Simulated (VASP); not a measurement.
# Al3InAs4 (Cm) in VASP: single point with PBEsol

Aim: the single point of Al3InAs4 with PBEsol.

Program: VASP 6.6.1. These are calculated values, not measurements. Logs are shortened: lines on timing, memory, paths and dates and some standing lists are left out, and cuts for length are marked.

## 1. The cell of the first run

Symmetry: Cm, No. 8, monoclinic system. The conventional cell has a = 13.536 Å, b = 4.082 Å, c = 7.070 Å, α = 90.00°, β = 100.01°, γ = 90.00°. In (site symmetry m) has 4 As at 2.59 to 2.63 Å within 3.4 Å. Al (site symmetry m) has 4 As at 2.46 to 2.49 Å within 3.2 Å. Within 3.2 Å of Al (site symmetry m) lie 4 As at 2.43 to 2.47 Å. Al (site symmetry m) has 4 As at 2.45 to 2.49 Å within 3.2 Å. As (site symmetry m) has 2 Al at 2.43 to 2.45 Å and 2 In at 2.59 Å within 3.2 Å. As (site symmetry m) has 3 Al at 2.48 Å and 1 In at 2.63 Å within 3.3 Å. As (site symmetry m) has 3 Al at 2.46 Å and 1 In at 2.61 Å within 3.2 Å. Within 3.3 Å of As (site symmetry m) lie 4 Al at 2.47 to 2.49 Å.

## 2. Single point, PBEsol

File INCAR:

```
SYSTEM = Al3InAs4
  PREC = Accurate
  ENCUT = 500
  EDIFF = 1E-6
  ISMEAR = 0
  SIGMA = 0.02
  LREAL = .FALSE.
  LASPH = .TRUE.
  NELM = 120
  ALGO = Normal
  ISIF = 2
  LWAVE = .FALSE.
  LCHARG = .FALSE.
  GGA = PS
  NBANDS = 31
  GGA_COMPAT = .FALSE.
```

File KPOINTS:

```
Automatic mesh
0
G
  4 4 2
  0 0 0
```

File POSCAR:

```
Al3InAs4
1.0
    0.0000000000      2.8862794255     -2.8862794255
   -2.8865567059     -5.7717905663     -2.8855111407
   -5.7727931253      2.8856600800      2.8856600800
In Al As
1 3 4
Direct
    0.7492291463      0.4984582926      0.2488788405
   -0.0018064096     -0.0036128192     -0.0047557293
    0.2498638550      0.4997277099      0.7504658444
    0.5025644442      0.0051288885      0.5050067955
    0.3191257963      0.6382515926      0.4554366208
    0.5521441785      0.1042883571      0.1839052120
    0.8139515108      0.6279030216      0.9224500053
    0.0649274786      0.1298549571      0.6886124106
```

Potentials or basis: VASP PAW PBE potentials, release 64 (In_d, Al, As).

Command:

```bash
$ cat potpaw_PBE.64/In_d/POTCAR potpaw_PBE.64/Al/POTCAR potpaw_PBE.64/As/POTCAR > POTCAR
$ mpirun -np 1 vasp_std > vasp.out
```

OUTCAR:

```text
SYSTEM = Al3InAs4
   PREC = Accurate
   ENCUT = 500
   EDIFF = 1E-6
   ISMEAR = 0
   LREAL = .FALSE.
   LASPH = .TRUE.
   NELM = 120
   ISIF = 2
   GGA = PS

 ion  position               nearest neighbor table
   1  0.749  0.498  0.249-   5 2.59   5 2.59   7 2.61   6 2.63
   2  0.998  0.996  0.995-   7 2.46   6 2.48   6 2.48   8 2.49
   3  0.250  0.500  0.750-   5 2.43   7 2.46   7 2.46   8 2.47
   4  0.503  0.005  0.505-   5 2.45   6 2.48   8 2.49   8 2.49
   5  0.319  0.638  0.455-   3 2.43   4 2.45   1 2.59   1 2.59
   6  0.552  0.104  0.184-   4 2.48   2 2.48   2 2.48   1 2.63
   7  0.814  0.628  0.922-   3 2.46   3 2.46   2 2.46   1 2.61
   8  0.065  0.130  0.689-   3 2.47   4 2.49   4 2.49   2 2.49

  LATTYP: Found a base centered monoclinic cell.
 ALAT       =    13.5361214592
 B/A-ratio  =     0.3015498583
 C/A-ratio  =     0.5222764520
 COS(beta)  =    -0.1738552963

  Lattice vectors:

 A1 = (  -2.8865567059,  -2.8855111408,  -5.7717905662)
 A2 = (  -2.8865567059,  -5.7717905663,  -2.8855111407)
 A3 = (  -5.7727931253,   2.8856600800,   2.8856600800)

Analysis of symmetry for initial positions (statically):
=====================================================================
 Subroutine PRICEL returns:
 Original cell was already a primitive cell.

 Routine SETGRP: Setting up the symmetry group for a
 base centered monoclinic supercell.

 Subroutine GETGRP returns: Found  2 space group operations
 (whereof  2 operations were pure point group operations)
 out of a pool of  4 trial point group operations.

The static configuration has the point symmetry C_1h.

Analysis of symmetry for dynamics (positions and initial velocities):
=====================================================================
 Subroutine PRICEL returns:
 Original cell was already a primitive cell.

 Routine SETGRP: Setting up the symmetry group for a
 base centered monoclinic supercell.

 Subroutine GETGRP returns: Found  2 space group operations
 (whereof  2 operations were pure point group operations)
 out of a pool of  4 trial point group operations.

The dynamic configuration has the point symmetry C_1h.

 Subroutine INISYM returns: Found  2 space group operations
 (whereof  2 operations are pure point group operations),
 and found     1 'primitive' translations

----------------------------------------------------------------------------------------

                                     Primitive cell

  volume of cell :     192.3303

  direct lattice vectors                    reciprocal lattice vectors
     0.000000000  2.886279426 -2.886279426    -0.043304786  0.129917562 -0.216549239
    -2.886556706 -5.771790566 -2.885511141    -0.086609572 -0.086631676 -0.086631676
    -5.772793125  2.885660080  2.885660080    -0.129919182  0.043318241  0.043318241

  length of vectors
     4.081815508  7.069084135  7.069597489     0.256217584  0.150037704  0.143638205

  position of ions in fractional coordinates (direct lattice)
     0.749229146  0.498458293  0.248878840
     0.998193590  0.996387181  0.995244271
     0.249863855  0.499727710  0.750465844
     0.502564444  0.005128889  0.505006796
     0.319125796  0.638251593  0.455436621
     0.552144179  0.104288357  0.183905212
     0.813951511  0.627903022  0.922450005
     0.064927479  0.129854957  0.688612411

  ion indices of the primitive-cell ions
   primitive index   ion index
                 1           1
                 2           2
                 3           3
                 4           4
                 5           5
                 6           6
                 7           7
                 8           8

----------------------------------------------------------------------------------------

 KPOINTS: Automatic mesh

Automatic generation of k-mesh.
 Grid dimensions read from file:
 generate k-points for:    4    4    2

 Generating k-lattice:

  Cartesian coordinates                     Fractional coordinates (reciprocal lattice)
    -0.010826196  0.032479391 -0.054137310     0.250000000 -0.000000000  0.000000000
    -0.021652393 -0.021657919 -0.021657919     0.000000000  0.250000000  0.000000000
    -0.064959591  0.021659121  0.021659121     0.000000000  0.000000000  0.500000000

  Length of vectors
     0.064054396  0.037509426  0.071819102

  Shift w.r.t. Gamma in fractional coordinates (k-lattice)
     0.000000000  0.000000000  0.000000000

 Subroutine IBZKPT returns following result:
 ===========================================

 Found     14 irreducible k-points:

 Following reciprocal coordinates:
            Coordinates               Weight
  0.000000  0.000000  0.000000      1.000000
  0.250000  0.000000 -0.000000      4.000000
  0.500000  0.000000 -0.000000      2.000000
  0.000000  0.250000 -0.000000      2.000000
  0.250000  0.250000 -0.000000      4.000000
  0.500000  0.250000 -0.000000      2.000000
  0.000000  0.500000 -0.000000      1.000000
  0.000000 -0.000000  0.500000      1.000000
  0.250000 -0.000000  0.500000      4.000000
  0.500000 -0.000000  0.500000      2.000000
  0.000000  0.250000  0.500000      2.000000
  0.250000  0.250000  0.500000      4.000000
  0.500000  0.250000  0.500000      2.000000
  0.000000  0.500000  0.500000      1.000000
   k-points           NKPTS =     14   k-points in BZ     NKDIM =     14   number of bands    NBANDS=     31
   number of dos      NEDOS =    301   number of ions     NIONS =      8
   total plane-waves  NPLWV =  87480
   dimension x,y,z NGX =    30 NGY =   54 NGZ =   54
   dimension x,y,z NGXF=    60 NGYF=  108 NGZF=  108
   ions per type =               1   3   4
   NGX,Y,Z   is equivalent  to a cutoff of  12.22, 12.70, 12.70 a.u.
   NGXF,Y,Z  is equivalent  to a cutoff of  24.44, 25.40, 25.40 a.u.
 SYSTEM =  Al3InAs4
   PREC   = accura    normal or accurate (medium, high low for compatibility)
   ISTART =      0    job   : 0-new  1-cont  2-samecut
   ICHARG =      2    charge: 1-file 2-atom 10-const
   ISPIN  =      1    spin polarized calculation?
   LNONCOLLINEAR =      F non collinear calculations
   LSORBIT =      F    spin-orbit coupling
   LASPH  =      T    aspherical Exc in radial PAW
   ENCUT  =  500.0 eV  36.75 Ry    6.06 a.u.   7.44 12.89 12.89*2*pi/ulx,y,z
   NELM   =    120;   NELMIN=  2; NELMDL= -5     # of ELM steps
   EDIFF  = 0.1E-05   stopping-criterion for ELM
   LREAL  =      F    real-space projection
   EDIFFG = 0.1E-04   stopping-criterion for IOM
   NSW    =      0    number of steps for IOM
   IBRION =     -1    ionic relax: 0-MD 1-quasi-New 2-CG
   NFREE  =      0    steps in history (QN), initial steepest desc. (CG)
   ISIF   =      2    stress and relaxation
   ISYM   =      2    0-nonsym 1-usesym 2-fastsym
   POTIM  = 0.5000    time-step for ionic-motion
   TEBEG  =    0.0;   TEEND  =   0.0 temperature during run
   PSTRESS=    0.0 pullay stress
   NELECT =      42.0000    total number of electrons
   NUPDOWN=      -1.0000    fix difference up-down
   EMIN   =  10.00;   EMAX   =-10.00  energy-range for DOS
   EFERMI =   0.00;   METHOD = LEGACY
   ISMEAR =     0;   SIGMA  =   0.02  broadening in eV -4-tet -1-fermi 0-gaus
   EFERMI_NEDOS =   21; number of points for ismear=-14 and -15
   IALGO  =     38    algorithm
   IMIX   =      4    mixing-type and parameters
     AMIX     =   0.40;   BMIX     =  1.00
     AMIX_MAG =   1.60;   BMIX_MAG =  1.00
  volume/ion in A,a.u.               =      24.04       162.24
  Fermi-wavevector in a.u.,A,eV,Ry     =   0.985845  1.862977 13.223376  0.971891
  Thomas-Fermi vector in A             =   2.117182
   LORBIT       =      0    0 simple, 1 ext, 2 COOP (PROOUT), +10 PAW based schemes
   GGA     = PS    functional components
   LHFCALC =     F    Hartree Fock is set to
   AEXX    =    0.0000 exact exchange contribution
   IVDW    =     0    specifies the selected vdW correction
   LEPSILON=     F    determine dielectric tensor
   LRPA    =     F    only Hartree local field effects (RPA)
 non-spin polarized calculation
 Gauss-broadening in eV      SIGMA  =   0.02
  energy-cutoff  :      500.00
  volume of cell :      192.33
 maximum number of plane-waves:      4916
 NGX is ok and might be reduce to    30

 number of electron      41.9999994 magnetization

 Free energy of the ion-electron system (eV)
  ---------------------------------------------------
  ext. energy  EPLUGINS =         0.00000000
  ---------------------------------------------------
  free energy    TOTEN  =       -38.50016948 eV

  energy without entropy =      -38.50016948  energy(sigma->0) =      -38.50016948

 E-fermi :   4.1259     XC(G=0):  -9.2071

 val. band max:        4.0262583684   @ k =   0.0000   0.0000   0.0000
 cond. band min:       5.2025504571   @ k =   0.0000   0.0000   0.0000
 fundamental gap:      1.1762920887
 Fermi energy:         4.1258817016

 k-point     1 :       0.0000    0.0000    0.0000
  band No.  band energies     occupation
      1     -10.1774      2.00000
      2     -10.1248      2.00000
      3     -10.0667      2.00000
      4      -9.9889      2.00000
      5      -9.9738      2.00000
      6      -7.9230      2.00000
[... 23 lines left out ...]
     30       8.5718      0.00000
     31       8.8717      0.00000

 k-point     2 :       0.2500    0.0000   -0.0000
  band No.  band energies     occupation
      1     -10.1762      2.00000
      2     -10.1197      2.00000
      3     -10.0839      2.00000
      4      -9.9869      2.00000
      5      -9.9796      2.00000
      6      -7.4834      2.00000
[... 23 lines left out ...]
     30       9.1162      0.00000
     31       9.3539      0.00000

 k-point     3 :       0.5000    0.0000   -0.0000
  band No.  band energies     occupation
      1     -10.2044      2.00000
      2     -10.1146      2.00000
      3     -10.0718      2.00000
      4      -9.9999      2.00000
      5      -9.9668      2.00000
      6      -6.5386      2.00000
[... 363 lines left out ...]
     30       9.0224      0.00000
     31       9.2772      0.00000

 k-point    14 :       0.0000    0.5000    0.5000
  band No.  band energies     occupation
      1     -10.1798      2.00000
      2     -10.1240      2.00000
      3     -10.0668      2.00000
      4      -9.9891      2.00000
      5      -9.9738      2.00000
      6      -7.0535      2.00000
[... 23 lines left out ...]
     30       8.8635      0.00000
     31       9.0762      0.00000

------------------------ aborting loop because EDIFF is reached ----------------------------------------

  FORCE on cell =-STRESS in cart. coord.  units (eV):
  Direction    XX          YY          ZZ          XY          YZ          ZX
  --------------------------------------------------------------------------------------
  -------------------------------------------------------------------------------------
  Total       -0.0834207      0.3745793      0.3745793      0.0360906     -0.4003231      0.0360907
  in kB       -0.6949234      3.1203746      3.1203746      0.3006475     -3.3348293      0.3006477
  external PRESSURE =       1.8486086 kB  Pullay stress =       0.0000000 kB

 VOLUME and BASIS-vectors are now :
 -----------------------------------------------------------------------------
  energy-cutoff  :      500.00
  volume of cell :      192.33
      direct lattice vectors                 reciprocal lattice vectors
     0.000000000  2.886279426 -2.886279426    -0.043304786  0.129917562 -0.216549239
    -2.886556706 -5.771790566 -2.885511141    -0.086609572 -0.086631676 -0.086631676
    -5.772793125  2.885660080  2.885660080    -0.129919182  0.043318241  0.043318241

 POSITION                                       TOTAL-FORCE (eV/Angst)
 -----------------------------------------------------------------------------------
     -2.87555      0.00367     -2.88261         0.023658     -0.004372     -0.004372
     -8.62147      0.00206     -2.88422         0.006004     -0.005602     -0.005602
     -5.77478      0.00244      0.00244         0.006590      0.001109      0.001109
     -2.93010      2.87822     -0.00806         0.011489     -0.002321     -0.002321
     -4.47149     -1.44853     -1.44853        -0.030217     -0.003574     -0.003574
     -1.36268      1.52240     -1.36388        -0.002189      0.005946      0.005946
     -7.13759      1.38704     -1.49924        -0.005291      0.006103      0.006103
     -4.35005      1.42500      1.42500        -0.010044      0.002713      0.002713
 -----------------------------------------------------------------------------------
    total drift:                                0.000040     -0.000352     -0.000379

  FREE ENERGIE OF THE ION-ELECTRON SYSTEM (eV)
  ---------------------------------------------------
  free  energy   TOTEN  =       -38.5001694754 eV

  energy  without entropy=      -38.5001694754  energy(sigma->0) =      -38.50016948
```

Wall time 2.6 min (1 thread of Intel Xeon (Emerald Rapids), shared host); peak memory 0.31 GiB.

What came out:

- Free energy: -38.5002 eV
- Pressure: 0.2 GPa
- Largest force: 0.031 eV/Å
- Band gap on the k mesh: 1.18 eV

Forces in eV/Å, atoms in the order of the input:
```
In   0.024 -0.004 -0.004
Al   0.006 -0.006 -0.006
Al   0.007  0.001  0.001
Al   0.011 -0.002 -0.002
As  -0.030 -0.004 -0.004
As  -0.002  0.006  0.006
As  -0.005  0.006  0.006
As  -0.010  0.003  0.003
```

Levels at points of the mesh, in eV from the valence-band top:
```
           k point  band 18  band 19  band 20  band 21  band 22  band 23  band 24  band 25
(0.00, 0.00, 0.00)    -0.96    -0.16    -0.09     0.00     1.18     1.60     2.12     2.52
(0.50, 0.00, 0.00)    -2.36    -2.30    -1.57    -1.39     2.85     2.96     3.29     3.38
(0.00, 0.50, 0.00)    -0.83    -0.81    -0.44    -0.25     1.23     1.65     1.95     2.00
(0.00, 0.00, 0.50)    -1.17    -1.06    -0.94    -0.67     2.32     2.62     2.89     3.09
(0.50, 0.00, 0.50)    -1.89    -1.60    -0.97    -0.92     1.23     1.55     1.95     2.12
(0.00, 0.50, 0.50)    -1.68    -1.61    -0.82    -0.35     2.09     2.28     2.74     2.85
```

Caveat: the k points lie up to 0.45 Å⁻¹ apart; the PAW data sets were made with another functional, which shifts forces and pressure a little; spin-orbit coupling is left out, which moves the levels of the heavy elements.
